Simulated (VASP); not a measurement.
# Ca26O27 (a cell with a defect) in VASP: further runs, part 2 of 2

VASP 6.6.1. Earlier steps stand in the parts before.

## Step 3: Relaxation of the atoms, PBE (atoms taken out)

INCAR

```
SYSTEM = Ca26O27
PREC = Accurate
ENCUT = 520
EDIFF = 1E-7
ISMEAR = -1
SIGMA = 0.01
LREAL = Auto
LASPH = .TRUE.
NELM = 80
ALGO = Normal
ISIF = 2
LWAVE = .FALSE.
LCHARG = .FALSE.
GGA = PE
IBRION = 2
NSW = 60
EDIFFG = -0.03
NELECT = 424.0
LUSENCCL = .FALSE.
```

KPOINTS

```
Automatic mesh
0
G
  2 2 2
  0 0 0
```

POSCAR

```
Ca26O27
1.0
    0.0000000000      7.2195000000      7.2195000000
    7.2195000000      0.0000000000      7.2195000000
    7.2195000000      7.2195000000      0.0000000000
Ca O
26 27
Direct
    0.0000000000      0.0000000000      0.3333333333
    0.0000000000      0.0000000000      0.6666666667
    0.0000000000      0.3333333333      0.0000000000
    0.0000000000      0.3333333333      0.3333333333
    0.0000000000      0.3333333333      0.6666666667
    0.0000000000      0.6666666667      0.0000000000
    0.0000000000      0.6666666667      0.3333333333
    0.0000000000      0.6666666667      0.6666666667
    0.3333333333      0.0000000000      0.0000000000
    0.3333333333      0.0000000000      0.3333333333
    0.3333333333      0.0000000000      0.6666666667
    0.3333333333      0.3333333333      0.0000000000
    0.3333333333      0.3333333333      0.3333333333
    0.3333333333      0.3333333333      0.6666666667
    0.3333333333      0.6666666667      0.0000000000
    0.3333333333      0.6666666667      0.3333333333
    0.3333333333      0.6666666667      0.6666666667
    0.6666666667      0.0000000000      0.0000000000
    0.6666666667      0.0000000000      0.3333333333
    0.6666666667      0.0000000000      0.6666666667
    0.6666666667      0.3333333333      0.0000000000
    0.6666666667      0.3333333333      0.3333333333
    0.6666666667      0.3333333333      0.6666666667
    0.6666666667      0.6666666667      0.0000000000
    0.6666666667      0.6666666667      0.3333333333
    0.6666666667      0.6666666667      0.6666666667
    0.1666666667      0.1666666667      0.1666666667
    0.1666666667      0.1666666667      0.5000000000
    0.1666666667      0.1666666667      0.8333333333
    0.1666666667      0.5000000000      0.1666666667
    0.1666666667      0.5000000000      0.5000000000
    0.1666666667      0.5000000000      0.8333333333
    0.1666666667      0.8333333333      0.1666666667
    0.1666666667      0.8333333333      0.5000000000
    0.1666666667      0.8333333333      0.8333333333
    0.5000000000      0.1666666667      0.1666666667
    0.5000000000      0.1666666667      0.5000000000
    0.5000000000      0.1666666667      0.8333333333
    0.5000000000      0.5000000000      0.1666666667
    0.5000000000      0.5000000000      0.5000000000
    0.5000000000      0.5000000000      0.8333333333
    0.5000000000      0.8333333333      0.1666666667
    0.5000000000      0.8333333333      0.5000000000
    0.5000000000      0.8333333333      0.8333333333
    0.8333333333      0.1666666667      0.1666666667
    0.8333333333      0.1666666667      0.5000000000
    0.8333333333      0.1666666667      0.8333333333
    0.8333333333      0.5000000000      0.1666666667
    0.8333333333      0.5000000000      0.5000000000
    0.8333333333      0.5000000000      0.8333333333
    0.8333333333      0.8333333333      0.1666666667
    0.8333333333      0.8333333333      0.5000000000
    0.8333333333      0.8333333333      0.8333333333
```

Potentials or basis: VASP PAW PBE potentials, release 64 (Ca_sv, O).

The run is started by

```console
$ cat potpaw_PBE.64/Ca_sv/POTCAR potpaw_PBE.64/O/POTCAR > POTCAR
$ mpirun -np 1 vasp_std > vasp.out
```

OUTCAR:

```text
SYSTEM = Ca26O27
   PREC = Accurate
   ENCUT = 520
   EDIFF = 1E-7
   ISMEAR = -1
   LREAL = Auto
   LASPH = .TRUE.
   NELM = 80
   ISIF = 2
   GGA = PE
   IBRION = 2
   NSW = 60
   EDIFFG = -0.03
   NELECT = 424.0

 ion  position               nearest neighbor table
   1  0.000  0.000  0.333-  33 2.41  45 2.41  34 2.41  27 2.41  46 2.41  52 2.41
   2  0.000  0.000  0.667-  35 2.41  47 2.41  28 2.41  46 2.41  34 2.41  53 2.41
   3  0.000  0.333  0.000-  29 2.41  45 2.41  32 2.41  27 2.41  48 2.41  50 2.41
   4  0.000  0.333  0.333-  27 2.41  46 2.41  48 2.41  28 2.41  30 2.41  49 2.41
   5  0.000  0.333  0.667-  28 2.41  29 2.41  47 2.41  50 2.41  49 2.41  31 2.41
   6  0.000  0.667  0.000-  35 2.41  51 2.41  30 2.41  48 2.41  32 2.41  53 2.41
[... 33 lines left out ...]
  40  0.500  0.500  0.500-  14 2.41  16 2.41  17 2.41  22 2.41  23 2.41  25 2.41
  41  0.500  0.500  0.833-  17 2.41  23 2.41  12 2.41  21 2.41  15 2.41  26 2.41
  42  0.500  0.833  0.167-  10 2.41  16 2.41  24 2.41  25 2.41   9 2.41  18 2.41
  43  0.500  0.833  0.500-  17 2.41  25 2.41  10 2.41  19 2.41  11 2.41  26 2.41
  44  0.500  0.833  0.833-  26 2.41  15 2.41  11 2.41  20 2.41  24 2.41   9 2.41
  45  0.833  0.167  0.167-  22 2.41   3 2.41  19 2.41  21 2.41   1 2.41
  46  0.833  0.167  0.500-   4 2.41  20 2.41  22 2.41  23 2.41   1 2.41   2 2.41
  47  0.833  0.167  0.833-  23 2.41   5 2.41  18 2.41  21 2.41   2 2.41
  48  0.833  0.500  0.167-   4 2.41  22 2.41  24 2.41  25 2.41   6 2.41   3 2.41
  49  0.833  0.500  0.500-  23 2.41  25 2.41   7 2.41   4 2.41   5 2.41  26 2.41
  50  0.833  0.500  0.833-  26 2.41  21 2.41   5 2.41   3 2.41  24 2.41   8 2.41
  51  0.833  0.833  0.167-  25 2.41   7 2.41  18 2.41  19 2.41   6 2.41
  52  0.833  0.833  0.500-  26 2.41  19 2.41   7 2.41   1 2.41  20 2.41   8 2.41
  53  0.833  0.833  0.833-   8 2.41  20 2.41  24 2.41  18 2.41   6 2.41   2 2.41

  LATTYP: Found a face centered cubic cell.
 ALAT       =    14.4390000000

  Lattice vectors:

 A1 = (   0.0000000000,   7.2195000000,   7.2195000000)
 A2 = (   7.2195000000,   0.0000000000,   7.2195000000)
 A3 = (   7.2195000000,   7.2195000000,   0.0000000000)

Analysis of symmetry for initial positions (statically):
=====================================================================
 Subroutine PRICEL returns:
[... 233 lines left out ...]
   LRPA    =     F    only Hartree local field effects (RPA)
 conjugate gradient relaxation of ions
 non-spin polarized calculation
  energy-cutoff  :      520.00
  volume of cell :      752.58
 maximum number of plane-waves:     20276
 NGX is ok and might be reduce to    80

--------------------------------------- Ionic step        1  -------------------------------------------

 number of electron     424.0000004 magnetization

 Free energy of the ion-electron system (eV)
  ---------------------------------------------------
  ext. energy  EPLUGINS =         0.00000000
  ---------------------------------------------------
  free energy    TOTEN  =      -329.83816907 eV

  energy without entropy =     -329.83816907  energy(sigma->0) =     -329.83816907

------------------------ aborting loop because EDIFF is reached ----------------------------------------

  FORCE on cell =-STRESS in cart. coord.  units (eV):
  Direction    XX          YY          ZZ          XY          YZ          ZX
  --------------------------------------------------------------------------------------
  -------------------------------------------------------------------------------------
  Total       16.7388421     16.7388421     16.7388421      0.0000000      0.0000000      0.0000000
  in kB       35.6356462     35.6356462     35.6356462      0.0000000      0.0000000      0.0000000
  external PRESSURE =      35.6356462 kB  Pullay stress =       0.0000000 kB
[... 596 lines left out ...]
--------------------------------------- Ionic step        8  -------------------------------------------

 number of electron     424.0000005 magnetization

 Free energy of the ion-electron system (eV)
  ---------------------------------------------------
  ext. energy  EPLUGINS =         0.00000000
  ---------------------------------------------------
  free energy    TOTEN  =      -331.49020704 eV

  energy without entropy =     -331.49020704  energy(sigma->0) =     -331.49020704

 E-fermi :   2.5053     XC(G=0): -10.3399

 val. band max:        2.1648562074   @ k =   0.0000   0.0000   0.0000
 cond. band min:       5.8596512476   @ k =   0.5000   0.5000   0.0000
 fundamental gap:      3.6947950401
 Fermi energy:         2.5053317313

 k-point     1 :       0.0000    0.0000    0.0000
  band No.  band energies     occupation
      1     -35.6983      2.00000
      2     -35.6838      2.00000
      3     -35.6563      2.00000
      4     -35.6563      2.00000
      5     -35.6563      2.00000
      6     -35.6546      2.00000
[... 670 lines left out ...]
    223       7.6178      0.00000
    224       7.6178      0.00000
 [bands above 224 left out]

------------------------ aborting loop because EDIFF is reached ----------------------------------------

  FORCE on cell =-STRESS in cart. coord.  units (eV):
  Direction    XX          YY          ZZ          XY          YZ          ZX
  --------------------------------------------------------------------------------------
  -------------------------------------------------------------------------------------
  Total       19.3348351     19.3348351     19.3348351     -0.0000000      0.0000000      0.0000000
  in kB       41.1623061     41.1623061     41.1623061     -0.0000000      0.0000000      0.0000000
  external PRESSURE =      41.1623061 kB  Pullay stress =       0.0000000 kB
[... 68 lines left out ...]
  FREE ENERGIE OF THE ION-ELECTRON SYSTEM (eV)
  ---------------------------------------------------
  free  energy   TOTEN  =      -331.4902070405 eV

  energy  without entropy=     -331.4902070405  energy(sigma->0) =     -331.49020704

 reached required accuracy - stopping structural energy minimisation
```

It took 16 min on 1 × NVIDIA H100 80GB with 1 thread of AMD EPYC 7R13 (Zen 3), shared host; peak memory 2 GiB.

What came out:

```yaml
Free_energy: -331.4902 eV
Energy_gained_by_relaxing: 31.2 meV/atom
Ionic_steps: 8
Largest_force_after_relaxing: 0.029 eV/Å
```

Forces on the atoms (eV/Å):
```
Ca   0.021  0.021  0.000
Ca  -0.021 -0.021  0.000
Ca   0.021  0.000  0.021
Ca   0.012 -0.012 -0.012
Ca   0.000 -0.021  0.021
Ca  -0.021  0.000 -0.021
Ca   0.000  0.021 -0.021
Ca  -0.012  0.012  0.012
Ca   0.000  0.021  0.021
Ca  -0.012  0.012 -0.012
Ca  -0.021  0.000  0.021
Ca  -0.012 -0.012  0.012
Ca   0.012  0.012  0.012
Ca   0.000  0.000  0.014
Ca  -0.021  0.021  0.000
Ca   0.000  0.014  0.000
Ca  -0.014  0.000  0.000
Ca   0.000 -0.021 -0.021
Ca   0.021  0.000 -0.021
Ca   0.012 -0.012  0.012
Ca   0.021 -0.021  0.000
Ca   0.014  0.000  0.000
Ca   0.000 -0.014  0.000
Ca   0.012  0.012 -0.012
Ca   0.000  0.000 -0.014
Ca  -0.012 -0.012 -0.012
O    0.015  0.015  0.015
O   -0.015 -0.015  0.015
O    0.000  0.000 -0.004
O   -0.015  0.015 -0.015
O    0.000  0.000  0.000
O    0.000  0.000  0.000
O    0.000 -0.004  0.000
O    0.000  0.000  0.000
O    0.004  0.000  0.000
O    0.015 -0.015 -0.015
O    0.000  0.000  0.000
O    0.000  0.000  0.000
O    0.000  0.000  0.000
O    0.000  0.000  0.000
O    0.000  0.000  0.000
O    0.000  0.000  0.000
O    0.000  0.000  0.000
O   -0.015  0.015  0.015
O   -0.004  0.000  0.000
O    0.000  0.000  0.000
O    0.000  0.004  0.000
O    0.000  0.000  0.000
O    0.000  0.000  0.000
O    0.015 -0.015  0.015
O    0.000  0.000  0.004
O    0.015  0.015 -0.015
O   -0.015 -0.015 -0.015
```

The path:
```
step  energy change (eV)  largest force (eV/Å)  pressure (GPa)
   1              0.0000                1.8463            3.56
   2             -1.4098                0.6553            3.85
   3             -1.4555                0.5892            3.97
   4             -1.6013                0.2461            3.99
   5             -1.6265                0.1744            4.02
   6             -1.6499                0.0566            4.09
   7             -1.6520                0.0308            4.11
   8             -1.6520                0.0290            4.12
```

Final structure:
```cif
data_structure
_symmetry_space_group_name_H-M 'P 1'
_symmetry_Int_Tables_number 1
_cell_length_a 10.2099
_cell_length_b 10.2099
_cell_length_c 10.2099
_cell_angle_alpha 60.000
_cell_angle_beta 60.000
_cell_angle_gamma 60.000
_cell_volume 752.58
loop_
_atom_site_label
_atom_site_type_symbol
_atom_site_fract_x
_atom_site_fract_y
_atom_site_fract_z
_atom_site_occupancy
Ca1 Ca 0.00000 0.00000 0.32546 1
Ca2 Ca 0.00000 0.00000 0.67454 1
Ca3 Ca 0.00000 0.32546 0.00000 1
Ca4 Ca 0.99867 0.33378 0.33378 1
Ca5 Ca 0.00000 0.32546 0.67454 1
Ca6 Ca 0.00000 0.67454 0.00000 1
Ca7 Ca 0.00000 0.67454 0.32546 1
Ca8 Ca 0.00133 0.66622 0.66622 1
Ca9 Ca 0.32546 0.00000 0.00000 1
Ca10 Ca 0.33378 0.99867 0.33378 1
Ca11 Ca 0.32546 0.00000 0.67454 1
Ca12 Ca 0.33378 0.33378 0.99867 1
Ca13 Ca 0.33378 0.33378 0.33378 1
Ca14 Ca 0.33409 0.33409 0.66591 1
Ca15 Ca 0.32546 0.67454 0.00000 1
Ca16 Ca 0.33409 0.66591 0.33409 1
Ca17 Ca 0.33409 0.66591 0.66591 1
Ca18 Ca 0.67454 0.00000 0.00000 1
Ca19 Ca 0.67454 0.00000 0.32546 1
Ca20 Ca 0.66622 0.00133 0.66622 1
Ca21 Ca 0.67454 0.32546 0.00000 1
Ca22 Ca 0.66591 0.33409 0.33409 1
Ca23 Ca 0.66591 0.33409 0.66591 1
Ca24 Ca 0.66622 0.66622 0.00133 1
Ca25 Ca 0.66591 0.66591 0.33409 1
Ca26 Ca 0.66622 0.66622 0.66622 1
O1 O 0.16660 0.16660 0.16660 1
O2 O 0.16660 0.16660 0.50019 1
O3 O 0.17859 0.17859 0.82141 1
O4 O 0.16660 0.50019 0.16660 1
O5 O 0.16598 0.50000 0.50000 1
O6 O 0.16598 0.50000 0.83402 1
O7 O 0.17859 0.82141 0.17859 1
O8 O 0.16598 0.83402 0.50000 1
O9 O 0.17859 0.82141 0.82141 1
O10 O 0.50019 0.16660 0.16660 1
O11 O 0.50000 0.16598 0.50000 1
O12 O 0.50000 0.16598 0.83402 1
O13 O 0.50000 0.50000 0.16598 1
O14 O 0.50000 0.50000 0.50000 1
O15 O 0.50000 0.50000 0.83402 1
O16 O 0.50000 0.83402 0.16598 1
O17 O 0.50000 0.83402 0.50000 1
O18 O 0.49981 0.83340 0.83340 1
O19 O 0.82141 0.17859 0.17859 1
O20 O 0.83402 0.16598 0.50000 1
O21 O 0.82141 0.17859 0.82141 1
O22 O 0.83402 0.50000 0.16598 1
O23 O 0.83402 0.50000 0.50000 1
O24 O 0.83340 0.49981 0.83340 1
O25 O 0.82141 0.82141 0.17859 1
O26 O 0.83340 0.83340 0.49981 1
O27 O 0.83340 0.83340 0.83340 1
```

Levels at points of the mesh, in eV from the Fermi level:
```csv
k point,band 210,band 211,band 212,band 213,band 214,band 215
"(0.00, 0.00, 0.00)",-0.34,-0.34,-0.34,3.66,3.68,3.68
"(0.50, 0.00, 0.00)",-0.67,-0.34,-0.34,4.05,4.13,4.13
"(0.50, 0.50, 0.00)",-0.52,-0.46,-0.46,3.35,4.57,4.66
```

Caveat: the cell carries a net charge on a neutralising background, which shifts energy and pressure; the cell differs from its parent crystal (atoms taken out); the cell is charged against a uniform background, so pressure and absolute levels hang on convention.
